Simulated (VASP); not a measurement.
# AlCo (Pm-3m) in VASP: elastic constants with PBEsol

Aim: the elastic constants of AlCo with PBEsol.

Program: VASP 6.6.1. These are calculated values, not measurements. Logs are shortened: lines on timing, memory, paths and dates and some standing lists are left out, and cuts for length are marked.

## 1. The cell of the first run

It takes space group Pm-3m (No. 221, cubic). The conventional cell has a = 2.823 Å, b = 2.823 Å, c = 2.823 Å, α = 90.00°, β = 90.00°, γ = 90.00°. Within 3.2 Å of Al (site symmetry m-3m) lie 8 Co at 2.44 Å and 6 Al at 2.82 Å. Within 3.2 Å of Co (site symmetry m-3m) lie 8 Al at 2.44 Å and 6 Co at 2.82 Å.

## 2. Elastic constants, PBEsol

Contents of INCAR:

```
SYSTEM = AlCo
PREC = Accurate
ENCUT = 600
EDIFF = 1E-8
ISMEAR = -1
SIGMA = 0.08
LREAL = .False.
LASPH = .True.
NELM = 100
ALGO = Normal
ISIF = 3
LWAVE = .False.
LCHARG = .True.
GGA = PS
IBRION = 6
NFREE = 2
POTIM = 0.015
NSW = 1
```

Contents of KPOINTS:

```
regular mesh
0
Gamma
  16 16 16
  0 0 0
```

Contents of POSCAR:

```
AlCo
1.0
    2.8230925728      0.0000000000      0.0000000000
    0.0000000000      2.8230925728      0.0000000000
    0.0000000000      0.0000000000      2.8230925728
Al Co
1 1
Direct
    0.0000000000      0.0000000000      0.0000000000
    0.5000000000      0.5000000000      0.5000000000
```

Potentials or basis: VASP PAW PBE potentials, release 64 (Al, Co).

Launch:

```
$ cat potpaw_PBE.64/Al/POTCAR potpaw_PBE.64/Co/POTCAR > POTCAR
$ mpirun -np 1 vasp_std > vasp.out
```

OUTCAR:

```text
SYSTEM = AlCo
   PREC = Accurate
   ENCUT = 600
   EDIFF = 1E-8
   ISMEAR = -1
   LREAL = .False.
   LASPH = .True.
   NELM = 100
   ISIF = 3
   GGA = PS
   IBRION = 6
   NFREE = 2
   POTIM = 0.015
   NSW = 1

 ion  position               nearest neighbor table
   1  0.000  0.000  0.000-   2 2.44   2 2.44   2 2.44   2 2.44   2 2.44   2 2.44   2 2.44   2 2.44

   2  0.500  0.500  0.500-   1 2.44   1 2.44   1 2.44   1 2.44   1 2.44   1 2.44   1 2.44   1 2.44

  LATTYP: Found a simple cubic cell.
 ALAT       =     2.8230925728

  Lattice vectors:

 A1 = (   2.8230925728,   0.0000000000,   0.0000000000)
 A2 = (   0.0000000000,   2.8230925728,   0.0000000000)
 A3 = (   0.0000000000,   0.0000000000,   2.8230925728)

Analysis of symmetry for initial positions (statically):
=====================================================================
 Subroutine PRICEL returns:
 Original cell was already a primitive cell.

 Routine SETGRP: Setting up the symmetry group for a
 simple cubic supercell.

 Subroutine GETGRP returns: Found 48 space group operations
 (whereof 48 operations were pure point group operations)
 out of a pool of 48 trial point group operations.

The static configuration has the point symmetry O_h .

Analysis of symmetry for dynamics (positions and initial velocities):
=====================================================================
 Subroutine PRICEL returns:
 Original cell was already a primitive cell.

 Routine SETGRP: Setting up the symmetry group for a
 simple cubic supercell.

 Subroutine GETGRP returns: Found 48 space group operations
 (whereof 48 operations were pure point group operations)
 out of a pool of 48 trial point group operations.

The dynamic configuration has the point symmetry O_h .

 Subroutine INISYM returns: Found 48 space group operations
 (whereof 48 operations are pure point group operations),
 and found     1 'primitive' translations

----------------------------------------------------------------------------------------

                                     Primitive cell

  volume of cell :      22.4996

  direct lattice vectors                    reciprocal lattice vectors
     2.823092573  0.000000000  0.000000000     0.354221470  0.000000000  0.000000000
     0.000000000  2.823092573  0.000000000     0.000000000  0.354221470  0.000000000
     0.000000000  0.000000000  2.823092573     0.000000000  0.000000000  0.354221470

  length of vectors
     2.823092573  2.823092573  2.823092573     0.354221470  0.354221470  0.354221470

  position of ions in fractional coordinates (direct lattice)
     0.000000000  0.000000000  0.000000000
     0.500000000  0.500000000  0.500000000

  ion indices of the primitive-cell ions
   primitive index   ion index
                 1           1
                 2           2

----------------------------------------------------------------------------------------

 KPOINTS: regular mesh

Automatic generation of k-mesh.
 Grid dimensions read from file:
 generate k-points for:   16   16   16

 Generating k-lattice:

  Cartesian coordinates                     Fractional coordinates (reciprocal lattice)
     0.022138842  0.000000000  0.000000000     0.062500000  0.000000000  0.000000000
     0.000000000  0.022138842  0.000000000     0.000000000  0.062500000  0.000000000
     0.000000000  0.000000000  0.022138842     0.000000000  0.000000000  0.062500000

  Length of vectors
[... 110 lines left out ...]
  --------------------------------------------------------------------------------------
  -------------------------------------------------------------------------------------
  Total        0.0066686      0.0066686      0.0066686     -0.0000000      0.0000000     -0.0000000
  in kB        0.4748682      0.4748682      0.4748682     -0.0000000      0.0000000     -0.0000000
  external PRESSURE =       0.4748682 kB  Pullay stress =       0.0000000 kB
[... 89 lines left out ...]
  FREE ENERGIE OF THE ION-ELECTRON SYSTEM (eV)
  ---------------------------------------------------
  free  energy   TOTEN  =       -13.0847727435 eV

  energy  without entropy=      -13.0670293652  energy(sigma->0) =      -13.07590105

[... ionic steps 4 to 14 ...]

--------------------------------------- Ionic step       15  -------------------------------------------

 number of electron      11.9999996 magnetization

------------------------ aborting loop because EDIFF is reached ----------------------------------------
[... 67 lines left out ...]
--------------------------------------- Ionic step       17  -------------------------------------------

 number of electron      11.9999997 magnetization

 Free energy of the ion-electron system (eV)
  ---------------------------------------------------
  ext. energy  EPLUGINS =         0.00000000
  ---------------------------------------------------
  free energy    TOTEN  =       -13.08908571 eV

  energy without entropy =      -13.07102678  energy(sigma->0) =      -13.08005625

 E-fermi :  10.7997     XC(G=0): -12.5241

 val. band max:       10.7870292849   @ k =   0.5000   0.3750   0.0625
 cond. band min:      10.8206365352   @ k =   0.1875   0.5000   0.4375
 fundamental gap:      0.0336072503
 Fermi energy:        10.7996635840

 k-point     1 :       0.0000    0.0000    0.0000
  band No.  band energies     occupation
      1      -0.4306      2.00000
      2       7.7180      2.00000
      3       7.7183      2.00000
      4       9.9799      1.99993
      5       9.9802      1.99993
      6       9.9802      1.99993
      7      16.9379      0.00000
      8      16.9380      0.00000
      9      16.9380      0.00000
     10      19.7026      0.00000
[... 287 lines left out ...]
 k-point    24 :       0.5000    0.1250    0.0000
  band No.  band energies     occupation
      1       4.1315      2.00000
      2       4.3520      2.00000
      3       8.4030      2.00000
      4       8.9575      2.00000
      5       9.0987      2.00000
      6       9.9639      1.99994
      7      10.9982      0.15432
      8      18.3172      0.00000
      9      19.5466      0.00000
     10      22.0643      0.00000

 [... further k-points ...]

------------------------ aborting loop because EDIFF is reached ----------------------------------------

  FORCE on cell =-STRESS in cart. coord.  units (eV):
  Direction    XX          YY          ZZ          XY          YZ          ZX
  --------------------------------------------------------------------------------------
  -------------------------------------------------------------------------------------
  Total        0.0095924      0.0116633      0.0116633      0.0000000     -0.0000000     -0.0000000
  in kB        0.6830632      0.8305294      0.8305294      0.0000000     -0.0000000     -0.0000000
  external PRESSURE =       0.7813740 kB  Pullay stress =       0.0000000 kB
[... 17 lines left out ...]
  FREE ENERGIE OF THE ION-ELECTRON SYSTEM (eV)
  ---------------------------------------------------
  free  energy   TOTEN  =       -13.0890857113 eV

  energy  without entropy=      -13.0710267818  energy(sigma->0) =      -13.08005625

 INTERNAL STRAIN TENSORS FROM STRAINED CELLS
 ============================================

 INTERNAL STRAIN TENSOR FOR ION    1 for displacements in x,y,z  (eV/Angst):
          X           Y           Z          XY          YZ          ZX
  --------------------------------------------------------------------------------
  x     0.00000     0.00000     0.00000     0.00000     0.00000     0.00000
  y     0.00000     0.00000     0.00000    -0.00000     0.00000     0.00000
  z     0.00000     0.00000     0.00000     0.00000     0.00000     0.00000

 INTERNAL STRAIN TENSORS FROM DISPLACED ATOMS
 ============================================

 INTERNAL STRAIN TENSOR FOR ION    1 for displacements in x,y,z  (eV/Angst):
          X           Y           Z          XY          YZ          ZX
  --------------------------------------------------------------------------------
  x     0.00000     0.00000     0.00000     0.00000     0.00000     0.00000
  y     0.00000     0.00000     0.00000     0.00000     0.00000     0.00000
  z     0.00000     0.00000     0.00000     0.00000     0.00000     0.00000

 INTERNAL STRAIN TENSOR FOR ION    2 for displacements in x,y,z  (eV/Angst):
          X           Y           Z          XY          YZ          ZX
  --------------------------------------------------------------------------------
  x     0.00000     0.00000     0.00000     0.00000     0.00000     0.00000
  y     0.00000     0.00000     0.00000     0.00000     0.00000     0.00000
  z     0.00000     0.00000     0.00000     0.00000     0.00000     0.00000

 Eigenvectors and eigenvalues of the dynamical matrix
 ----------------------------------------------------

   1 f  =   10.215003 THz    64.182759 2PiTHz  340.735835 cm-1    42.245840 meV
             X         Y         Z           dx          dy          dz
      0.000000  0.000000  0.000000     0.000000    0.828227   -0.000000
      1.411546  1.411546  1.411546     0.000000   -0.560393    0.000000
[... 21 lines left out ...]
   6 f/i=    0.000068 THz     0.000428 2PiTHz    0.002270 cm-1     0.000281 meV
             X         Y         Z           dx          dy          dz
      0.000000  0.000000  0.000000    -0.560393    0.000000    0.000000
      1.411546  1.411546  1.411546    -0.828227    0.000000    0.000000

--------------------------------------------------------------------------------------------------------

 ELASTIC MODULI CONTR FROM IONIC RELAXATION (kBar)
 Direction    XX          YY          ZZ          XY          YZ          ZX
 --------------------------------------------------------------------------------
 XX           0.0000      0.0000      0.0000      0.0000      0.0000      0.0000
 YY           0.0000      0.0000      0.0000      0.0000      0.0000      0.0000
 ZZ           0.0000      0.0000      0.0000      0.0000      0.0000      0.0000
 XY           0.0000      0.0000      0.0000      0.0000      0.0000      0.0000
 YZ           0.0000      0.0000      0.0000      0.0000      0.0000      0.0000
 ZX           0.0000      0.0000      0.0000      0.0000      0.0000      0.0000
 --------------------------------------------------------------------------------

 TOTAL ELASTIC MODULI (kBar)
 Direction    XX          YY          ZZ          XY          YZ          ZX
 --------------------------------------------------------------------------------
 XX        3064.1054   1368.0883   1368.0883     -0.0000     -0.0000     -0.0000
 YY        1368.0883   3064.1054   1368.0883      0.0000     -0.0000     -0.0000
 ZZ        1368.0883   1368.0883   3064.1054     -0.0000      0.0000     -0.0000
 XY          -0.0000      0.0000     -0.0000   1515.8441      0.0000      0.0000
 YZ          -0.0000     -0.0000      0.0000      0.0000   1515.8441      0.0000
 ZX          -0.0000     -0.0000     -0.0000      0.0000      0.0000   1515.8441
 --------------------------------------------------------------------------------
```

It took 17 min on 1 thread of AMD EPYC 9R45 (Zen 5), shared host; peak memory 0.65 GiB.

What came out:

```
Elastic constants C11, C12, C44 : 306, 137, 152 GPa
Voigt bulk modulus              : 193 GPa
Highest phonon frequency at Γ   : 341 cm⁻¹
```

Phonon frequencies in cm⁻¹ (negative: imaginary):
| q point | frequencies |
| --- | --- |
| (0.000, 0.000, 0.000) | 0 0 0 341 341 341 |

Elastic tensor in Voigt notation (GPa, in the Cartesian axes of the cell as first typed):
```
306 137 137   0   0   0
137 306 137   0   0   0
137 137 306   0   0   0
  0   0   0 152   0   0
  0   0   0   0 152   0
  0   0   0   0   0 152
```

Clamped-ion elastic tensor (GPa):
```
306 137 137   0   0   0
137 306 137   0   0   0
137 137 306   0   0   0
  0   0   0 152   0   0
  0   0   0   0 152   0
  0   0   0   0   0 152
```

Caveat: the PAW data sets were made with another functional, which shifts forces and pressure a little; the run has no spin polarisation. Spin polarisation is off, so any magnetic state and its effect on volume and gap are missing.
